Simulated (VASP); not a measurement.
# SiW6 in VASP: single point with PBE+D3(BJ)

Aim: the single point of SiW6 with PBE+D3(BJ).

All numbers are computed with VASP 6.6.1; they aren't measurements. Logs are shortened: lines on timing, memory, paths and dates and some standing lists are left out, and cuts for length are marked.

### 1 The cell of the first run

The cell holds a slab with vacuum, 7 atoms: a = 4.468 Å, b = 4.468 Å, c = 21.726 Å, α = 90.00°, β = 90.00°, γ = 120.00°.

### 2 Single point, PBE+D3(BJ)

The input, INCAR:

```
SYSTEM = SiW6
  ALGO = Normal
  DIPOL = 0.5 0.5 0.316
  EDIFF = 1E-7
  ENCUT = 520
  GGA = PE
  IDIPOL = 3
  ISIF = 2
  ISMEAR = 0
  IVDW = 12
  LASPH = .TRUE.
  LCHARG = .TRUE.
  LDIPOL = .TRUE.
  LELF = .TRUE.
  LREAL = .FALSE.
  LVACPOTAV = .TRUE.
  LVHAR = .TRUE.
  LWAVE = .FALSE.
  NBANDS = 53
  NELM = 100
  PREC = Accurate
  SIGMA = 0.1
```

The input, KPOINTS:

```
k-points
0
G
  6 6 1
  0 0 0
```

The input, POSCAR:

```
SiW6
1.0
    4.4682526324      0.0000000000      0.0000000000
   -2.2341263162      3.8696202902      0.0000000000
    0.0000000000      0.0000000000     21.7259061349
W Si
6 1
Direct
    0.6666666667      0.3333333333      0.1841119986
    0.3333333333      0.6666666667      0.2260931360
    0.0000000000      0.0000000000      0.2680742733
    0.6666666667      0.3333333333      0.3070897866
    0.3333333333      0.6666666667      0.3466976876
    0.0000000000      0.0000000000      0.3832248047
    0.0000000000      0.2222222222      0.4982948038
```

Potentials or basis: VASP PAW PBE potentials, release 64 (W_sv, Si).

Started as:

```console
$ cat potpaw_PBE.64/W_sv/POTCAR potpaw_PBE.64/Si/POTCAR > POTCAR
$ mpirun -np 1 vasp_std > vasp.out
```

OUTCAR:

```text
SYSTEM = SiW6
   EDIFF = 1E-7
   ENCUT = 520
   GGA = PE
   ISIF = 2
   ISMEAR = 0
   IVDW = 12
   LASPH = .TRUE.
   LREAL = .FALSE.
   NELM = 100
   PREC = Accurate
 IVDW          = 12

 ion  position               nearest neighbor table
   1  0.667  0.333  0.184-   4 2.67   2 2.74   2 2.74   2 2.74   3 3.16   3 3.16   3 3.16
   2  0.333  0.667  0.226-   5 2.62   3 2.74   3 2.74   3 2.74   1 2.74   1 2.74   1 2.74   4 3.12
                             4 3.12   4 3.12
   3  0.000  0.000  0.268-   6 2.50   4 2.72   4 2.72   4 2.72   2 2.74   2 2.74   2 2.74   5 3.09
                             5 3.09   5 3.09   1 3.16   1 3.16   1 3.16
   4  0.667  0.333  0.307-   1 2.67   3 2.72   3 2.72   3 2.72   5 2.72   5 2.72   5 2.72   6 3.06
                             6 3.06   6 3.06   2 3.12   2 3.12   2 3.12
   5  0.333  0.667  0.347-   2 2.62   6 2.70   6 2.70   6 2.70   4 2.72   4 2.72   4 2.72   3 3.09
                             3 3.09   3 3.09
   6  0.000  0.000  0.383-   3 2.50   7 2.69   5 2.70   5 2.70   5 2.70   4 3.06   4 3.06   4 3.06

   7  0.000  0.222  0.498-   6 2.69

  LATTYP: Found a hexagonal cell.
 ALAT       =     4.4682526324
 C/A-ratio  =     4.8622824004

  Lattice vectors:

 A1 = (   4.4682526324,   0.0000000000,   0.0000000000)
 A2 = (  -2.2341263162,   3.8696202902,   0.0000000000)
 A3 = (   0.0000000000,   0.0000000000,  21.7259061349)

Analysis of symmetry for initial positions (statically):
=====================================================================
 Subroutine PRICEL returns:
 Original cell was already a primitive cell.

 Routine SETGRP: Setting up the symmetry group for a
 hexagonal supercell.

 Subroutine GETGRP returns: Found  1 space group operations
 (whereof  1 operations were pure point group operations)
 out of a pool of 24 trial point group operations.

The static configuration has the point symmetry C_1 .

Analysis of symmetry for dynamics (positions and initial velocities):
=====================================================================
 Subroutine PRICEL returns:
 Original cell was already a primitive cell.

 Routine SETGRP: Setting up the symmetry group for a
 hexagonal supercell.

 Subroutine GETGRP returns: Found  1 space group operations
 (whereof  1 operations were pure point group operations)
 out of a pool of 24 trial point group operations.

The dynamic configuration has the point symmetry C_1 .

 Subroutine INISYM returns: Found  1 space group operations
 (whereof  1 operations are pure point group operations),
 and found     1 'primitive' translations

----------------------------------------------------------------------------------------
[... 111 lines left out ...]
   EMIN   =  10.00;   EMAX   =-10.00  energy-range for DOS
   EFERMI =   0.00;   METHOD = LEGACY
   ISMEAR =     0;   SIGMA  =   0.10  broadening in eV -4-tet -1-fermi 0-gaus
   EFERMI_NEDOS =   21; number of points for ismear=-14 and -15
   IALGO  =     38    algorithm
   IMIX   =      4    mixing-type and parameters
     AMIX     =   0.40;   BMIX     =  1.00
     AMIX_MAG =   1.60;   BMIX_MAG =  1.00
  volume/ion in A,a.u.               =      53.66       362.14
  Fermi-wavevector in a.u.,A,eV,Ry     =   1.009193  1.907099 13.857143  1.018471
  Thomas-Fermi vector in A             =   2.142107
   LORBIT       =      0    0 simple, 1 ext, 2 COOP (PROOUT), +10 PAW based schemes
   GGA     = PE    functional components
   LHFCALC =     F    Hartree Fock is set to
   AEXX    =    0.0000 exact exchange contribution
   IVDW    =    12    specifies the selected vdW correction
   LEPSILON=     F    determine dielectric tensor
   LRPA    =     F    only Hartree local field effects (RPA)
 non-spin polarized calculation
 Gauss-broadening in eV      SIGMA  =   0.10
  energy-cutoff  :      520.00
  volume of cell :      375.65
 maximum number of plane-waves:     10145
 NGX is ok and might be reduce to    36

 dipolmoment           0.000000      0.000000     -0.333314 electrons x Angstroem

 number of electron      88.0000002 magnetization

 dipolmoment           0.000000      0.000000      0.093547 electrons x Angstroem

 Free energy of the ion-electron system (eV)
  ---------------------------------------------------
  ext. energy  EPLUGINS =         0.00000000
  ---------------------------------------------------
  free energy    TOTEN  =       -73.33666554 eV

  energy without entropy =      -73.30113828  energy(sigma->0) =      -73.31890191

 E-fermi :   0.2543     XC(G=0):  -5.2648

 val. band max:        0.2298730618   @ k =   0.1667   0.3333   0.0000
 cond. band min:       0.2732289372   @ k =   0.1667   0.1667   0.0000
 fundamental gap:      0.0433558753
 Fermi energy:         0.2543199349

 k-point     1 :       0.0000    0.0000    0.0000
  band No.  band energies     occupation
      1     -73.7910      2.00000
      2     -73.6798      2.00000
      3     -73.6423      2.00000
      4     -73.5248      2.00000
      5     -73.4024      2.00000
      6     -73.3696      2.00000
[... 1109 lines left out ...]
     52       1.7416      0.00000
     53       2.1892      0.00000

------------------------ aborting loop because EDIFF is reached ----------------------------------------

 Edisp (eV)   -2.85543

 E8    (eV) :    -1.4991

  FORCE on cell =-STRESS in cart. coord.  units (eV):
  Direction    XX          YY          ZZ          XY          YZ          ZX
  --------------------------------------------------------------------------------------
  -------------------------------------------------------------------------------------
  Total      -7.45538    -7.79190    -5.71422    -0.12272     0.30500     0.18011
  in kB     -31.79774   -33.23303   -24.37159    -0.52341     1.30086     0.76817
  external pressure =      -29.80 kB  Pullay stress =        0.00 kB

 VOLUME and BASIS-vectors are now :
 -----------------------------------------------------------------------------
  energy-cutoff  :      520.00
  volume of cell :      375.65
      direct lattice vectors                 reciprocal lattice vectors
     4.468252632  0.000000000  0.000000000     0.223801133  0.129211644  0.000000000
    -2.234126316  3.869620290  0.000000000     0.000000000  0.258423288  0.000000000
     0.000000000  0.000000000 21.725906135     0.000000000  0.000000000  0.046028000

 POSITION                                       TOTAL-FORCE (eV/Angst)
 -----------------------------------------------------------------------------------
      2.23413      1.28987      4.00000         0.012156      0.086995      2.075594
     -0.00000      2.57975      4.91208         0.063053     -0.077130     -0.637118
      0.00000      0.00000      5.82416        -0.173982      0.157268     -2.314072
      2.23413      1.28987      6.67180        -0.017746     -0.170489     -0.231490
     -0.00000      2.57975      7.53232         0.093488     -0.326485      0.902757
      0.00000      0.00000      8.32591         0.000060      0.221730      1.913255
     -0.49647      0.85992     10.82591         0.022973      0.108110     -1.708927
 -----------------------------------------------------------------------------------
    total drift:                               -0.000004     -0.000063     -0.000070

  FREE ENERGIE OF THE ION-ELECTRON SYSTEM (eV)
  ---------------------------------------------------
  free  energy   TOTEN  =       -76.1920986032 eV

  energy  without entropy=      -76.1565713420  energy(sigma->0) =      -76.17433497

 vacuum level on the upper side and lower side of the slab         5.091         4.112
```

OSZICAR:

```text
N       E                     dE             d eps       ncg     rms          rms(c)
DAV:   1     0.988825122585E+03    0.98883E+03   -0.53366E+04  2648   0.150E+03
DAV:   2    -0.318517981890E+02   -0.10207E+04   -0.10043E+04  2446   0.452E+02
DAV:   3    -0.763231573542E+02   -0.44471E+02   -0.43022E+02  2528   0.932E+01
[... 23 lines left out ...]
DAV:  27    -0.733366621349E+02   -0.47825E-05   -0.52825E-07  1784   0.315E-03    0.125E-03
DAV:  28    -0.733366647626E+02   -0.26276E-05   -0.24698E-07  1656   0.153E-03    0.400E-04
DAV:  29    -0.733366652567E+02   -0.49414E-06   -0.32921E-08  1512   0.829E-04    0.264E-04
DAV:  30    -0.733366654832E+02   -0.22645E-06   -0.14030E-08  1424   0.437E-04    0.131E-04
DAV:  31    -0.733366655413E+02   -0.58146E-07   -0.58296E-09  1424   0.334E-04
   1 F= -.76192099E+02 E0= -.76174335E+02  d E =-.355273E-01
```

It took 45 min on 1 thread of Intel Xeon 8259CL, shared host; peak memory 0.65 GiB.

What came out:

| Quantity | Value |
| --- | --- |
| Free energy | -76.1921 eV |
| Largest force | 2.326 eV/Å |
| Band gap on the k mesh | zero (bands 44 and 45 overlap by 0.30 eV) |
| Dispersion energy per atom | -0.408 eV |

Forces on the atoms (eV/Å):
```
W    0.012  0.087  2.076
W    0.063 -0.077 -0.637
W   -0.174  0.157 -2.314
W   -0.018 -0.170 -0.231
W    0.093 -0.326  0.903
W    0.000  0.222  1.913
Si   0.023  0.108 -1.709
```

Caveat: spin-orbit coupling is left out, which moves the levels of the heavy elements.

The gap in the log of VASP goes by the Fermi energy; the results here count the filled bands.